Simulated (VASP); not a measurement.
# Mn (Pm-3m) in VASP: notebook, part 2 of 2

VASP 6.6.1.

## Step 4: Single point, RPBE

This run uses another cell than the first one, of 12.21 Å³/atom, 0.991 times its volume.

INCAR

```
SYSTEM = Mn
PREC     = Accurate       ! precision mode
ENCUT    = 520            ! plane-wave cutoff, eV
EDIFF    = 1E-6           ! SCF threshold, eV
ISMEAR   = -1             ! smearing method
SIGMA    = 0.1            ! smearing width, eV
LREAL    = .False.        ! projectors in reciprocal space
LASPH    = .True.         ! aspherical terms in the spheres
NELM     = 100            ! most SCF steps
ALGO     = Normal         ! electronic algorithm
ISIF     = 2              ! what is computed and relaxed
LWAVE    = .False.        ! write WAVECAR
LCHARG   = .False.        ! write CHGCAR
GGA      = RP             ! functional
NBANDS   = 12             ! bands
```

KPOINTS

```
Automatic mesh
0
Gamma
  13 13 13
  0 0 0
```

POSCAR

```
Mn
1.0
    2.3024792817      0.0000000000      0.0000000000
    0.0000000000      2.3024792817      0.0000000000
    0.0000000000      0.0000000000      2.3024792817
Mn
1
Direct
    0.0000000000      0.0000000000      0.0000000000
```

Potentials or basis: VASP PAW PBE potentials, release 64 (Mn_pv).

Run with:

```sh
cat potpaw_PBE.64/Mn_pv/POTCAR > POTCAR
mpirun -np 1 vasp_std > vasp.out
```

OUTCAR:

```text
SYSTEM = Mn
   PREC = Accurate
   ENCUT = 520
   EDIFF = 1E-6
   ISMEAR = -1
   LREAL = .False.
   LASPH = .True.
   NELM = 100
   ISIF = 2
   GGA = RP

 ion  position               nearest neighbor table
   1  0.000  0.000  0.000-

  LATTYP: Found a simple cubic cell.
 ALAT       =     2.3024792817

  Lattice vectors:

 A1 = (   2.3024792817,   0.0000000000,   0.0000000000)
 A2 = (   0.0000000000,   2.3024792817,   0.0000000000)
 A3 = (   0.0000000000,   0.0000000000,   2.3024792817)

[... 529 lines left out ...]
      4       5.2744      2.00000
      5       6.6404      2.00000
      6       9.2528      1.01266
      7       9.5408      0.10891
      8       9.9126      0.00279
      9      11.3087      0.00000
     10      17.8354      0.00000
     11      23.7236      0.00000
     12      29.6977      0.00000

 [... further k-points ...]
[... 5 lines left out ...]
  --------------------------------------------------------------------------------------
  -------------------------------------------------------------------------------------
  Total        0.0170964      0.0170964      0.0170964      0.0000000     -0.0000000      0.0000000
  in kB        2.2440314      2.2440314      2.2440314      0.0000000     -0.0000000      0.0000000
  external PRESSURE =       2.2440314 kB  Pullay stress =       0.0000000 kB

 VOLUME and BASIS-vectors are now :
 -----------------------------------------------------------------------------
  energy-cutoff  :      520.00
  volume of cell :       12.21
      direct lattice vectors                 reciprocal lattice vectors
     2.302479282  0.000000000  0.000000000     0.434314440  0.000000000  0.000000000
     0.000000000  2.302479282  0.000000000     0.000000000  0.434314440  0.000000000
     0.000000000  0.000000000  2.302479282     0.000000000  0.000000000  0.434314440

 POSITION                                       TOTAL-FORCE (eV/Angst)
 -----------------------------------------------------------------------------------
      0.00000      0.00000      0.00000         0.000000      0.000000      0.000000
 -----------------------------------------------------------------------------------
    total drift:                                0.000000      0.000000      0.000000

  FREE ENERGIE OF THE ION-ELECTRON SYSTEM (eV)
  ---------------------------------------------------
  free  energy   TOTEN  =        -7.5487392778 eV

  energy  without entropy=       -7.4857711676  energy(sigma->0) =       -7.51725522
```

OSZICAR:

```text
N       E                     dE             d eps       ncg     rms          rms(c)
DAV:   1     0.845099594640E+02    0.84510E+02   -0.79228E+03  2040   0.138E+03
DAV:   2    -0.702301172993E+01   -0.91533E+02   -0.87627E+02  2076   0.315E+02
DAV:   3    -0.861061262488E+01   -0.15876E+01   -0.15817E+01  2196   0.493E+01
DAV:   4    -0.862174950880E+01   -0.11137E-01   -0.11136E-01  2200   0.398E+00
DAV:   5    -0.862191721899E+01   -0.16771E-03   -0.16771E-03  2176   0.483E-01    0.104E+01
DAV:   6    -0.760241082777E+01    0.10195E+01   -0.40621E+00  2116   0.349E+01    0.184E+00
DAV:   7    -0.755218151705E+01    0.50229E-01   -0.18998E-01  2128   0.759E+00    0.930E-01
DAV:   8    -0.754866523738E+01    0.35163E-02   -0.41111E-03  2112   0.788E-01    0.156E-01
DAV:   9    -0.754876125222E+01   -0.96015E-04   -0.56425E-04  2176   0.336E-01    0.282E-02
DAV:  10    -0.754873765613E+01    0.23596E-04   -0.13882E-05  2128   0.578E-02    0.515E-03
DAV:  11    -0.754873886251E+01   -0.12064E-05   -0.14227E-06  1580   0.216E-02    0.727E-04
DAV:  12    -0.754873927779E+01   -0.41528E-06   -0.66293E-08  1044   0.375E-03
   1 F= -.75487393E+01 E0= -.75172552E+01  d E =-.629681E-01
```

Wall time 11 s (1 thread of Intel Xeon Platinum 8259CL at 2.50GHz (Skylake/Cascade Lake), shared host); peak memory 0.12 GiB.

What came out:

```yaml
Free_energy: -7.5487 eV
Pressure: 0.2 GPa
```

Caveat: the PAW data sets were made with another functional, which shifts forces and pressure a little; the run has no spin polarisation. Spin polarisation is off, so any magnetic state and its effect on volume and gap are missing.

## Step 5: Single point, RPBE (volume scaled by 0.88)

INCAR

```
SYSTEM = Mn
PREC     = Accurate       ! precision mode
ENCUT    = 520            ! plane-wave cutoff, eV
EDIFF    = 1E-7           ! SCF threshold, eV
ISMEAR   = -1             ! smearing method
SIGMA    = 0.1            ! smearing width, eV
LREAL    = .FALSE.        ! projectors in reciprocal space
LASPH    = .TRUE.         ! aspherical terms in the spheres
NELM     = 60             ! most SCF steps
ALGO     = Normal         ! electronic algorithm
ISIF     = 2              ! what is computed and relaxed
LWAVE    = .FALSE.        ! write WAVECAR
LCHARG   = .FALSE.        ! write CHGCAR
GGA      = RP             ! functional
NBANDS   = 12             ! bands
```

KPOINTS

```
regular mesh
0
G
  15 15 15
  0 0 0
```

POSCAR

```
Mn
1.0
    2.2064289902      0.0000000000      0.0000000000
    0.0000000000      2.2064289902      0.0000000000
    0.0000000000      0.0000000000      2.2064289902
Mn
1
Direct
    0.0000000000      0.0000000000      0.0000000000
```

Potentials or basis: VASP PAW PBE potentials, release 64 (Mn_pv).

Run with:

```sh
cat potpaw_PBE.64/Mn_pv/POTCAR > POTCAR
mpirun -np 1 vasp_std > vasp.out
```

OUTCAR:

```text
SYSTEM = Mn
   PREC = Accurate
   ENCUT = 520
   EDIFF = 1E-7
   ISMEAR = -1
   LREAL = .FALSE.
   LASPH = .TRUE.
   NELM = 60
   ISIF = 2
   GGA = RP

 ion  position               nearest neighbor table
   1  0.000  0.000  0.000-

  LATTYP: Found a simple cubic cell.
 ALAT       =     2.2064289902

  Lattice vectors:

 A1 = (   2.2064289902,   0.0000000000,   0.0000000000)
 A2 = (   0.0000000000,   2.2064289902,   0.0000000000)
 A3 = (   0.0000000000,   0.0000000000,   2.2064289902)

Analysis of symmetry for initial positions (statically):
=====================================================================
 Subroutine PRICEL returns:
 Original cell was already a primitive cell.

 Routine SETGRP: Setting up the symmetry group for a
 simple cubic supercell.

 Subroutine GETGRP returns: Found 48 space group operations
 (whereof 48 operations were pure point group operations)
 out of a pool of 48 trial point group operations.

The static configuration has the point symmetry O_h .

Analysis of symmetry for dynamics (positions and initial velocities):
=====================================================================
 Subroutine PRICEL returns:
 Original cell was already a primitive cell.

 Routine SETGRP: Setting up the symmetry group for a
 simple cubic supercell.

 Subroutine GETGRP returns: Found 48 space group operations
 (whereof 48 operations were pure point group operations)
 out of a pool of 48 trial point group operations.

The dynamic configuration has the point symmetry O_h .

 Subroutine INISYM returns: Found 48 space group operations
 (whereof 48 operations are pure point group operations),
 and found     1 'primitive' translations

----------------------------------------------------------------------------------------

                                     Primitive cell

[... 105 lines left out ...]
   IALGO  =     38    algorithm
   IMIX   =      4    mixing-type and parameters
     AMIX     =   0.40;   BMIX     =  1.00
     AMIX_MAG =   1.60;   BMIX_MAG =  1.00
  volume/ion in A,a.u.               =      10.74        72.49
  Fermi-wavevector in a.u.,A,eV,Ry     =   1.744614  3.296842 41.411748  3.043678
  Thomas-Fermi vector in A             =   2.816460
   LORBIT       =      0    0 simple, 1 ext, 2 COOP (PROOUT), +10 PAW based schemes
   GGA     = RP    functional components
   LHFCALC =     F    Hartree Fock is set to
   AEXX    =    0.0000 exact exchange contribution
   IVDW    =     0    specifies the selected vdW correction
   LEPSILON=     F    determine dielectric tensor
   LRPA    =     F    only Hartree local field effects (RPA)
 non-spin polarized calculation
  energy-cutoff  :      520.00
  volume of cell :       10.74
 maximum number of plane-waves:       298
   NGX =  9   NGY =  9   NGZ =  9

 number of electron      12.9999967 magnetization

 Free energy of the ion-electron system (eV)
  ---------------------------------------------------
  ext. energy  EPLUGINS =         0.00000000
  ---------------------------------------------------
  free energy    TOTEN  =        -7.41111547 eV

  energy without entropy =       -7.35747659  energy(sigma->0) =       -7.38429603

 E-fermi :  11.0489     XC(G=0): -13.7723

 val. band max:       11.0410197632   @ k =   0.3333   0.2000   0.0667
 cond. band min:      11.0510177399   @ k =   0.3333   0.1333   0.0667
 fundamental gap:      0.0099979767
 Fermi energy:        11.0488686456

 k-point     1 :       0.0000    0.0000    0.0000
  band No.  band energies     occupation
      1     -36.7119      2.00000
      2     -36.7119      2.00000
      3     -36.7119      2.00000
      4       2.5324      2.00000
      5       6.8301      2.00000
      6       6.8301      2.00000
      7      12.9516      0.00000
      8      12.9516      0.00000
      9      12.9516      0.00000
     10      32.7686      0.00000
     11      32.7686      0.00000
     12      32.7686      0.00000
[... 331 lines left out ...]
 k-point    24 :       0.3333    0.2000    0.0000
  band No.  band energies     occupation
      1     -37.5511      2.00000
      2     -37.0318      2.00000
      3     -36.5982      2.00000
      4       6.3475      2.00000
      5       7.9135      2.00000
      6       9.3015      2.00000
      7      11.4455      0.03717
      8      11.7396      0.00200
      9      12.3887      0.00000
     10      21.9705      0.00000
     11      29.3117      0.00000
     12      37.0059      0.00000

 [... further k-points ...]
[... 5 lines left out ...]
  --------------------------------------------------------------------------------------
  -------------------------------------------------------------------------------------
  Total        2.2542777      2.2542777      2.2542777     -0.0000000     -0.0000000      0.0000000
  in kB      336.2390386    336.2390386    336.2390386     -0.0000000     -0.0000000      0.0000000
  external PRESSURE =     336.2390386 kB  Pullay stress =       0.0000000 kB

 VOLUME and BASIS-vectors are now :
 -----------------------------------------------------------------------------
  energy-cutoff  :      520.00
  volume of cell :       10.74
      direct lattice vectors                 reciprocal lattice vectors
     2.206428990  0.000000000  0.000000000     0.453221021  0.000000000  0.000000000
     0.000000000  2.206428990  0.000000000     0.000000000  0.453221021  0.000000000
     0.000000000  0.000000000  2.206428990     0.000000000  0.000000000  0.453221021

 POSITION                                       TOTAL-FORCE (eV/Angst)
 -----------------------------------------------------------------------------------
      0.00000      0.00000      0.00000         0.000000      0.000000      0.000000
 -----------------------------------------------------------------------------------
    total drift:                               -0.000000     -0.000000      0.000000

  FREE ENERGIE OF THE ION-ELECTRON SYSTEM (eV)
  ---------------------------------------------------
  free  energy   TOTEN  =        -7.4111154689 eV

  energy  without entropy=       -7.3574765912  energy(sigma->0) =       -7.38429603
```

stdout:

```text
POSCAR found type information on POSCAR Mn
 POSCAR found :  1 types and       1 ions
 scaLAPACK will be used
 -----------------------------------------------------------------------------
|                                                                             |
|                                                                             |
|     You enforced a specific xc type in the INCAR file but a different       |
|     I HOPE YOU KNOW WHAT YOU ARE DOING!                                     |
|                                                                             |
 -----------------------------------------------------------------------------

 LDA part: xc-table for (Slater+PW92), standard interpolation
 POSCAR, INCAR and KPOINTS ok, starting setup
 FFT: planning ... GRIDC
 FFT: planning ... GRID_SOFT
 FFT: planning ... GRID
 WAVECAR not read
 entering main loop
```

Run time: 7.6 s. Hardware: 1 thread of Intel Xeon Platinum 8259CL at 2.50GHz (Skylake/Cascade Lake), shared host; peak memory 0.12 GiB.

What came out:

* Free energy: -7.4111 eV
* Pressure: 33.6 GPa

Caveat: the cell differs from its parent crystal (volume scaled by 0.88); the PAW data sets were made with another functional, which shifts forces and pressure a little; the run has no spin polarisation. Spin polarisation is off, so any magnetic state and its effect on volume and gap are missing.

## Step 6: Single point, RPBE (volume scaled by 0.92)

INCAR

```
SYSTEM = Mn
  PREC = Accurate
  ENCUT = 520
  EDIFF = 1E-6
  ISMEAR = -1
  SIGMA = 0.1
  LREAL = .False.
  LASPH = .True.
  NELM = 100
  ALGO = Normal
  ISIF = 2
  LWAVE = .False.
  LCHARG = .False.
  GGA = RP
  NBANDS = 12
```

KPOINTS

```
regular mesh
0
Gamma
  15 15 15
  0 0 0
```

POSCAR

```
Mn
1.0
    2.2393656220      0.0000000000      0.0000000000
    0.0000000000      2.2393656220      0.0000000000
    0.0000000000      0.0000000000      2.2393656220
Mn
1
Direct
    0.0000000000      0.0000000000      0.0000000000
```

Potentials or basis: VASP PAW PBE potentials, release 64 (Mn_pv).

Run with:

```sh
cat potpaw_PBE.64/Mn_pv/POTCAR > POTCAR
mpirun -np 1 vasp_std > vasp.out
```

Run time: 13 s. Hardware: 1 thread of Intel Xeon Platinum 8259CL at 2.50GHz (Skylake/Cascade Lake), shared host; peak memory 0.12 GiB.

It converged, with:

```yaml
Free_energy: -7.4924 eV
Pressure: 20.0 GPa
```

Levels at points of the mesh, in eV from the Fermi level:
```tsv
k point	band 3	band 4	band 5	band 6	band 7	band 8	band 9	band 10
(0.00, 0.00, 0.00)	-47.78	-8.30	-3.98	-3.98	1.79	1.79	1.79	21.13
```

Caveat: the cell differs from its parent crystal (volume scaled by 0.92); the PAW data sets were made with another functional, which shifts forces and pressure a little; the run has no spin polarisation. Spin polarisation is off, so any magnetic state and its effect on volume and gap are missing.

## Step 7: The runs side by side

```csv
task,spin,cell,k mesh,cutoff (eV),smearing,gap on the mesh (eV),pressure (GPa),moment (μB)
single point,"collinear, ferromagnetic start","a = 2.309 Å, 1 atom",13 × 13 × 13,520,fermi-dirac 0.05 eV,none,0.3,0.62
relaxation of cell and atoms,"collinear, ferromagnetic start","relaxed from a = 2.332 Å, 1 atom",13 × 13 × 13,600,fermi-dirac 0.05 eV,none,0.0,0.63
single point,off,"a = 2.302 Å, 1 atom",13 × 13 × 13,520,fermi-dirac 0.1 eV,none,0.2,-
single point,off,"a = 2.206 Å, 1 atom",15 × 15 × 15,520,fermi-dirac 0.1 eV,none,33.6,-
single point,off,"a = 2.239 Å, 1 atom",15 × 15 × 15,520,fermi-dirac 0.1 eV,none,20.0,-
```

Alike in all rows: level RPBE; potentials or basis VASP PAW PBE potentials, release 64 (Mn_pv).

Caveats: the PAW data sets were made with another functional, which shifts forces and pressure a little.

Absolute energies hang on the potentials; compare differences alone.
